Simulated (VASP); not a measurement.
# CaB6 (P1) in VASP: single point with PBE

Aim: the single point of CaB6 with PBE.

Everything below comes from runs of VASP 6.6.1. Logs are shortened: lines on timing, memory, paths and dates and some standing lists are left out, and cuts for length are marked.

## (1) The cell of the first run

The typed cell holds 14 atoms: a = 8.294 Å, b = 4.147 Å, c = 4.147 Å, α = 90.00°, β = 90.00°, γ = 90.00°.

## (2) Single point, PBE

Input file INCAR:

```
PREC = Accurate
ENCUT = 520
EDIFF = 1E-7
ISMEAR = 0
SIGMA = 0.05
LREAL = False
LASPH = True
NELM = 100
ALGO = Normal
ISIF = 2
LWAVE = False
LCHARG = False
GGA = PE
NBANDS = 41
```

Input file KPOINTS:

```
regular mesh
0
Gamma
  2 4 4
```

Input file POSCAR:

```
CaB6
1.0
    8.2940071454      0.0000000000      0.0000000000
    0.0000000000      4.1470035727      0.0000000000
    0.0000000000      0.0000000000      4.1470035727
Ca B
2 12
Direct
    0.0035161532     -0.0059428451      0.0086271930
    0.5017127339      0.0138249218      0.0150448387
    0.0972585369      0.4882308309      0.4677162597
    0.3963613658      0.4981097710      0.4955611839
    0.2610505347      0.4831085782      0.1951302876
    0.2480146163      0.4932305854      0.7845469489
    0.2503979034      0.2040273140      0.4996728273
    0.2539803696      0.7923612658      0.4939356729
    0.6018696286      0.5028266707      0.4974001020
    0.8977503720      0.4870302050      0.4828703339
    0.7440027350      0.5093624741      0.1865395065
    0.7445463805      0.5188254513      0.7869310799
    0.7421513982      0.1992648392      0.4964613519
    0.7503322448      0.8071357888      0.4919643700
```

Potentials or basis: VASP PAW PBE potentials, release 64 (Ca_sv, B).

Command:

```
> cat potpaw_PBE.64/Ca_sv/POTCAR potpaw_PBE.64/B/POTCAR > POTCAR
> mpirun -np 1 vasp_std > vasp.out
```

OUTCAR:

```text
PREC = Accurate
   ENCUT = 520
   EDIFF = 1E-7
   ISMEAR = 0
   LREAL = False
   LASPH = True
   NELM = 100
   ISIF = 2
   GGA = PE

 ion  position               nearest neighbor table
   1  0.004  0.994  0.009-
   2  0.502  0.014  0.015-
   3  0.097  0.488  0.468-  10 1.66   7 1.74   5 1.77   6 1.81   8 1.81
   4  0.396  0.498  0.496-   5 1.68   8 1.70   9 1.70   6 1.72   7 1.72
   5  0.261  0.483  0.195-   4 1.68   6 1.71   7 1.72   3 1.77   8 1.78
   6  0.248  0.493  0.785-   7 1.68   5 1.71   4 1.72   8 1.73   3 1.81
   7  0.250  0.204  0.500-   6 1.68   8 1.71   5 1.72   4 1.72   3 1.74
   8  0.254  0.792  0.494-   4 1.70   7 1.71   6 1.73   5 1.78   3 1.81
   9  0.602  0.503  0.497-  12 1.69   4 1.70  13 1.71  11 1.75  14 1.76
  10  0.898  0.487  0.483-   3 1.66  13 1.76  11 1.77  12 1.79  14 1.81
  11  0.744  0.509  0.187-  12 1.66   9 1.75  14 1.77  10 1.77  13 1.82
  12  0.745  0.519  0.787-  11 1.66   9 1.69  14 1.71  13 1.79  10 1.79
  13  0.742  0.199  0.496-  14 1.63   9 1.71  10 1.76  12 1.79  11 1.82
  14  0.750  0.807  0.492-  13 1.63  12 1.71   9 1.76  11 1.77  10 1.81

  LATTYP: Found a simple tetragonal cell.
 ALAT       =     4.1470035727
 C/A-ratio  =     2.0000000000

  Lattice vectors:

 A1 = (   0.0000000000,   4.1470035727,   0.0000000000)
 A2 = (   0.0000000000,   0.0000000000,   4.1470035727)
 A3 = (   8.2940071454,   0.0000000000,   0.0000000000)

Analysis of symmetry for initial positions (statically):
=====================================================================
 Subroutine PRICEL returns:
 Original cell was already a primitive cell.

 Routine SETGRP: Setting up the symmetry group for a
 simple tetragonal supercell.

 Subroutine GETGRP returns: Found  1 space group operations
 (whereof  1 operations were pure point group operations)
 out of a pool of 16 trial point group operations.

The static configuration has the point symmetry C_1 .

Analysis of symmetry for dynamics (positions and initial velocities):
=====================================================================
 Subroutine PRICEL returns:
 Original cell was already a primitive cell.

 Routine SETGRP: Setting up the symmetry group for a
 simple tetragonal supercell.

 Subroutine GETGRP returns: Found  1 space group operations
 (whereof  1 operations were pure point group operations)
 out of a pool of 16 trial point group operations.

The dynamic configuration has the point symmetry C_1 .

 Subroutine INISYM returns: Found  1 space group operations
 (whereof  1 operations are pure point group operations),
 and found     1 'primitive' translations

----------------------------------------------------------------------------------------

                                     Primitive cell

  volume of cell :     142.6373

  direct lattice vectors                    reciprocal lattice vectors
     8.294007145  0.000000000  0.000000000     0.120568982  0.000000000  0.000000000
     0.000000000  4.147003573  0.000000000     0.000000000  0.241137964  0.000000000
     0.000000000  0.000000000  4.147003573     0.000000000  0.000000000  0.241137964

  length of vectors
     8.294007145  4.147003573  4.147003573     0.120568982  0.241137964  0.241137964

  position of ions in fractional coordinates (direct lattice)
     0.003516153  0.994057155  0.008627193
     0.501712734  0.013824922  0.015044839
     0.097258537  0.488230831  0.467716260
     0.396361366  0.498109771  0.495561184
     0.261050535  0.483108578  0.195130288
     0.248014616  0.493230585  0.784546949
     0.250397903  0.204027314  0.499672827
     0.253980370  0.792361266  0.493935673
     0.601869629  0.502826671  0.497400102
     0.897750372  0.487030205  0.482870334
     0.744002735  0.509362474  0.186539506
     0.744546380  0.518825451  0.786931080
     0.742151398  0.199264839  0.496461352
     0.750332245  0.807135789  0.491964370

  ion indices of the primitive-cell ions
   primitive index   ion index
                 1           1
                 2           2
                 3           3
                 4           4
                 5           5
                 6           6
                 7           7
                 8           8
                 9           9
                10          10
                11          11
                12          12
                13          13
                14          14

----------------------------------------------------------------------------------------

 KPOINTS: regular mesh

Automatic generation of k-mesh.
 Grid dimensions read from file:
 generate k-points for:    2    4    4

 Generating k-lattice:

  Cartesian coordinates                     Fractional coordinates (reciprocal lattice)
     0.060284491  0.000000000  0.000000000     0.500000000  0.000000000  0.000000000
     0.000000000  0.060284491  0.000000000     0.000000000  0.250000000  0.000000000
     0.000000000  0.000000000  0.060284491     0.000000000  0.000000000  0.250000000

  Length of vectors
     0.060284491  0.060284491  0.060284491

  Shift w.r.t. Gamma in fractional coordinates (k-lattice)
     0.000000000  0.000000000  0.000000000

 Subroutine IBZKPT returns following result:
 ===========================================

 Found     20 irreducible k-points:

 Following reciprocal coordinates:
            Coordinates               Weight
  0.000000  0.000000  0.000000      1.000000
  0.500000  0.000000  0.000000      1.000000
  0.000000  0.250000  0.000000      2.000000
  0.000000  0.000000  0.250000      2.000000
  0.500000  0.250000  0.000000      2.000000
  0.500000  0.000000  0.250000      2.000000
[... 12 lines left out ...]
  0.000000  0.500000  0.500000      1.000000
  0.500000  0.500000  0.500000      1.000000
   k-points           NKPTS =     20   k-points in BZ     NKDIM =     20   number of bands    NBANDS=     41
   number of dos      NEDOS =    301   number of ions     NIONS =     14
   total plane-waves  NPLWV =  65536
   dimension x,y,z NGX =    64 NGY =   32 NGZ =   32
   dimension x,y,z NGXF=   128 NGYF=   64 NGZF=   64
   ions per type =               2  12
   NGX,Y,Z   is equivalent  to a cutoff of  12.83, 12.83, 12.83 a.u.
   NGXF,Y,Z  is equivalent  to a cutoff of  25.66, 25.66, 25.66 a.u.
 SYSTEM =  unknown system
   PREC   = accura    normal or accurate (medium, high low for compatibility)
   ISTART =      0    job   : 0-new  1-cont  2-samecut
   ICHARG =      2    charge: 1-file 2-atom 10-const
   ISPIN  =      1    spin polarized calculation?
   LNONCOLLINEAR =      F non collinear calculations
   LSORBIT =      F    spin-orbit coupling
   LASPH  =      T    aspherical Exc in radial PAW
   ENCUT  =  520.0 eV  38.22 Ry    6.18 a.u.  15.42  7.71  7.71*2*pi/ulx,y,z
   NELM   =    100;   NELMIN=  2; NELMDL= -5     # of ELM steps
   EDIFF  = 0.1E-06   stopping-criterion for ELM
   LREAL  =      F    real-space projection
   EDIFFG = 0.1E-05   stopping-criterion for IOM
   NSW    =      0    number of steps for IOM
   IBRION =     -1    ionic relax: 0-MD 1-quasi-New 2-CG
   NFREE  =      0    steps in history (QN), initial steepest desc. (CG)
   ISIF   =      2    stress and relaxation
   ISYM   =      2    0-nonsym 1-usesym 2-fastsym
   POTIM  = 0.5000    time-step for ionic-motion
   TEBEG  =    0.0;   TEEND  =   0.0 temperature during run
   PSTRESS=    0.0 pullay stress
   NELECT =      56.0000    total number of electrons
   NUPDOWN=      -1.0000    fix difference up-down
   EMIN   =  10.00;   EMAX   =-10.00  energy-range for DOS
   EFERMI =   0.00;   METHOD = LEGACY
   ISMEAR =     0;   SIGMA  =   0.05  broadening in eV -4-tet -1-fermi 0-gaus
   EFERMI_NEDOS =   21; number of points for ismear=-14 and -15
   IALGO  =     38    algorithm
   IMIX   =      4    mixing-type and parameters
     AMIX     =   0.40;   BMIX     =  1.00
     AMIX_MAG =   1.60;   BMIX_MAG =  1.00
  volume/ion in A,a.u.               =      10.19        68.75
  Fermi-wavevector in a.u.,A,eV,Ry     =   1.198744  2.265298 19.551396  1.436987
  Thomas-Fermi vector in A             =   2.334625
   LORBIT       =      0    0 simple, 1 ext, 2 COOP (PROOUT), +10 PAW based schemes
   GGA     = PE    functional components
   LHFCALC =     F    Hartree Fock is set to
   AEXX    =    0.0000 exact exchange contribution
   IVDW    =     0    specifies the selected vdW correction
   LEPSILON=     F    determine dielectric tensor
   LRPA    =     F    only Hartree local field effects (RPA)
 non-spin polarized calculation
 Gauss-broadening in eV      SIGMA  =   0.05
  energy-cutoff  :      520.00
  volume of cell :      142.64
 maximum number of plane-waves:      3872
 NGX is ok and might be reduce to    64

 number of electron      56.0000001 magnetization

 Free energy of the ion-electron system (eV)
  ---------------------------------------------------
  ext. energy  EPLUGINS =         0.00000000
  ---------------------------------------------------
  free energy    TOTEN  =       -89.56180222 eV

  energy without entropy =      -89.55935993  energy(sigma->0) =      -89.56058107

 E-fermi :   4.6422     XC(G=0): -10.5691

 val. band max:        4.6136588426   @ k =   0.0000   0.0000   0.0000
 cond. band min:       4.6791425459   @ k =   0.0000   0.5000   0.0000
 fundamental gap:      0.0654837033
 Fermi energy:         4.6421870690

 k-point     1 :       0.0000    0.0000    0.0000
  band No.  band energies     occupation
      1     -36.4780      2.00000
      2     -36.4009      2.00000
      3     -17.5029      2.00000
      4     -17.4647      2.00000
      5     -17.4621      2.00000
      6     -17.4158      2.00000
[... 32 lines left out ...]
     39       9.4333      0.00000
[... 816 lines left out ...]
     39       9.9201      0.00000
     40      10.0089      0.00000
 [bands above 40 left out]

------------------------ aborting loop because EDIFF is reached ----------------------------------------

  FORCE on cell =-STRESS in cart. coord.  units (eV):
  Direction    XX          YY          ZZ          XY          YZ          ZX
  --------------------------------------------------------------------------------------
  -------------------------------------------------------------------------------------
  Total        0.4358758      0.5773595      0.8110245     -0.7745728     -0.3563234      0.6880136
  in kB        4.8959859      6.4852040      9.1098517     -8.7004073     -4.0024114      7.7281293
  external PRESSURE =       6.8303472 kB  Pullay stress =       0.0000000 kB

 VOLUME and BASIS-vectors are now :
 -----------------------------------------------------------------------------
  energy-cutoff  :      520.00
  volume of cell :      142.64
      direct lattice vectors                 reciprocal lattice vectors
     8.294007145  0.000000000  0.000000000     0.120568982  0.000000000  0.000000000
     0.000000000  4.147003573  0.000000000     0.000000000  0.241137964  0.000000000
     0.000000000  0.000000000  4.147003573     0.000000000  0.000000000  0.241137964

 POSITION                                       TOTAL-FORCE (eV/Angst)
 -----------------------------------------------------------------------------------
      0.02916      4.12236      0.03578         0.028206     -0.028834     -0.160919
      4.16121      0.05733      0.06239        -0.114772     -0.095801     -0.156278
      0.80666      2.02470      1.93962         1.075586      0.485486      0.822326
      3.28742      2.06566      2.05509         1.700599      0.060395      0.110116
      2.16516      2.00345      0.80921        -1.363903      0.782603     -1.162720
      2.05703      2.04543      3.25352        -0.006313      0.171261      1.050560
      2.07680      0.84610      2.07214        -0.040360     -1.761121     -0.364610
      2.10652      3.28593      2.04835        -0.887713      0.540617     -0.083705
      4.99191      2.08522      2.06272        -1.440559      0.006390     -0.483724
      7.44595      2.01972      2.00246        -0.642474      0.412097     -0.056426
      6.17076      2.11233      0.77358         0.282868     -0.038194      0.766812
      6.17527      2.15157      3.26341         0.778607     -0.731170      0.266316
      6.15541      0.82635      2.05883         0.751245      1.231130     -0.307338
      6.22326      3.34719      2.04018        -0.121018     -1.034859     -0.240409
 -----------------------------------------------------------------------------------
    total drift:                               -0.000215      0.000072      0.000082

  FREE ENERGIE OF THE ION-ELECTRON SYSTEM (eV)
  ---------------------------------------------------
  free  energy   TOTEN  =       -89.5618022150 eV

  energy  without entropy=      -89.5593599250  energy(sigma->0) =      -89.56058107
```

It took 2.4 min on 1 thread of Intel Xeon 8481C, shared host; peak memory 0.29 GiB.

Results:

```
Free energy            : -89.5618 eV
Pressure               : 0.7 GPa
Largest force          : 1.956 eV/Å
Band gap on the k mesh : 0.07 eV
```

Forces in eV/Å, atoms in the order of the input:
```
Ca   0.028 -0.029 -0.161
Ca  -0.115 -0.096 -0.156
B    1.076  0.485  0.822
B    1.701  0.060  0.110
B   -1.364  0.783 -1.163
B   -0.006  0.171  1.051
B   -0.040 -1.761 -0.365
B   -0.888  0.541 -0.084
B   -1.441  0.006 -0.484
B   -0.642  0.412 -0.056
B    0.283 -0.038  0.767
B    0.779 -0.731  0.266
B    0.751  1.231 -0.307
B   -0.121 -1.035 -0.240
```

Stress tensor (GPa, compression positive):
```
 0.49 -0.87  0.77
-0.87  0.65 -0.40
 0.77 -0.40  0.91
```

Levels at points of the mesh, in eV from the valence-band top:
| k point | band 26 | band 27 | band 28 | band 29 | band 30 | band 31 |
| --- | --- | --- | --- | --- | --- | --- |
| (0.00, 0.00, 0.00) | -0.36 | -0.22 | 0.00 | 0.08 | 2.68 | 2.76 |
| (0.50, 0.00, 0.00) | -1.43 | -0.24 | -0.04 | 0.82 | 1.01 | 3.33 |
| (0.00, 0.50, 0.00) | -1.46 | -1.31 | -0.02 | 0.07 | 2.98 | 3.06 |
| (0.00, 0.00, 0.50) | -1.46 | -1.34 | -0.04 | 0.08 | 2.92 | 3.04 |
| (0.50, 0.50, 0.00) | -1.57 | -1.40 | -1.34 | 1.32 | 1.45 | 3.08 |
| (0.50, 0.00, 0.50) | -1.59 | -1.42 | -1.34 | 1.27 | 1.48 | 3.00 |
| (0.00, 0.50, 0.50) | -1.11 | -1.05 | -0.90 | 2.99 | 3.09 | 4.13 |
| (0.50, 0.50, 0.50) | -1.22 | -1.07 | -0.99 | 4.06 | 4.15 | 4.28 |

Caveat: the atoms stand as in a frame of molecular dynamics; forces of over 1 eV/Å act on the atoms, so gaps and moduli don't describe the material at rest. A k mesh can miss the band edges.
